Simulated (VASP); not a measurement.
Mn3Si: single point with LDA

Crystal: Mn3Si.

```
CELL_PARAMETERS angstrom
0.00000 2.86100 2.86100
2.86100 0.00000 2.86100
2.86100 2.86100 0.00000
ATOMIC_POSITIONS crystal
Mn 0.50000 0.50000 0.50000
Mn 0.25000 0.25000 0.25000
Mn 0.75000 0.75000 0.75000
Si 0.00000 0.00000 0.00000
```

```json
{
  "Program": "VASP 6.6.1",
  "Task": "single point",
  "Functional": "LDA",
  "Potentials or basis": "VASP PAW LDA potentials, release 64 (Mn_pv, Si)",
  "Cutoff": "520 eV",
  "k mesh": "10 × 10 × 10",
  "Occupations": "fermi-dirac, width 0.05 eV",
  "Spin": "no spin polarisation",
  "Dipole correction": "no",
  "Further INCAR settings": "ALGO = Normal; EDIFF = 1e-06; NBANDS = 30"
}
```

```yaml
Pressure: -30.4 GPa
Band_gap_on_the_k_mesh: zero (an odd number of electrons rules out a gap without spin polarisation)
```

Levels at points of the mesh, in eV from the Fermi level:
```csv
k point,band 17,band 18,band 19,band 20,band 21,band 22,band 23,band 24,band 25,band 26
"(0.00, 0.00, 0.00)",-2.07,-2.07,0.32,0.32,0.32,0.43,0.43,0.93,0.93,3.48
"(0.50, 0.00, 0.00)",-1.73,-1.73,-0.86,-0.86,-0.83,0.34,0.34,0.51,0.51,0.85
"(0.50, 0.50, 0.00)",-2.19,-1.89,-1.18,-0.49,-0.49,0.01,0.29,0.32,0.82,0.82
```

It took 64 s on 1 thread of Intel(R) Xeon(R) Platinum 8488C (Sapphire Rapids) (shared host), peak memory 0.17 GiB.

Caveat: the cell stands under tension; the run has no spin polarisation. Spin polarisation is off, so any magnetic state and its effect on volume and gap are missing.
